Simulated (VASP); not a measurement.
Write the native input for VASP 6.6.1 that does the following.

```
Task                   : single point
Functional             : PBE
Dispersion             : D3(BJ)
Potentials or basis    : VASP PAW PBE potentials, release 64 (H)
Cutoff                 : 400 eV
k mesh                 : 3 × 3 × 1
Occupations            : gaussian, width 0.05 eV
Spin                   : no spin polarisation
Dipole correction      : yes
Further INCAR settings : ALGO = Normal; EDIFF = 1e-06; NBANDS = 8; NELMDL = -8
```

The structure of H2 lies in POSCAR:

```
H
1.0
    6.5580551065      0.0000000000      0.0000000000
   -3.2790275533      5.6794423217      0.0000000000
    0.0000000000      0.0000000000     28.4558503180
H
2
Direct
    0.6993244157      0.7956058677      0.7210989369
    0.6566591690      0.8233663293      0.7434127570
```

The input as run:

INCAR

```
SYSTEM = H
  PREC = Accurate
  ENCUT = 400
  EDIFF = 1E-6
  ISMEAR = 0
  SIGMA = 0.05
  LREAL = .False.
  LASPH = .True.
  NELM = 120
  ALGO = Normal
  ISIF = 2
  LWAVE = .False.
  LCHARG = .True.
  LDIPOL = .True.
  IDIPOL = 3
  DIPOL = 0.5 0.5 0.732
  GGA = PE
  IVDW = 12
  LELF = .True.
  LVHAR = .True.
  LVACPOTAV = .True.
  NBANDS = 8
  GGA_COMPAT = .False.
  NELMDL = -8
```

KPOINTS

```
Automatic mesh
0
Gamma
  3 3 1
  0 0 0
```

Potentials or basis: VASP PAW PBE potentials, release 64 (H).

The run is started by

```sh
$ cat potpaw_PBE.64/H/POTCAR > POTCAR
$ mpirun -np 1 vasp_std > vasp.out
```

It gave:

| Quantity | Value |
| --- | --- |
| Largest force | 0.045 eV/Å |
| Gap between the frontier levels | 10.02 eV |
| Dispersion energy per atom | -0.001 eV |
| Ionisation potential of the upper face | 10.30 eV |

Wall time 42 s on 1 thread of AMD EPYC 9R45 96-Core Processor (Zen 5), with other jobs on the host, peak memory 0.74 GiB.
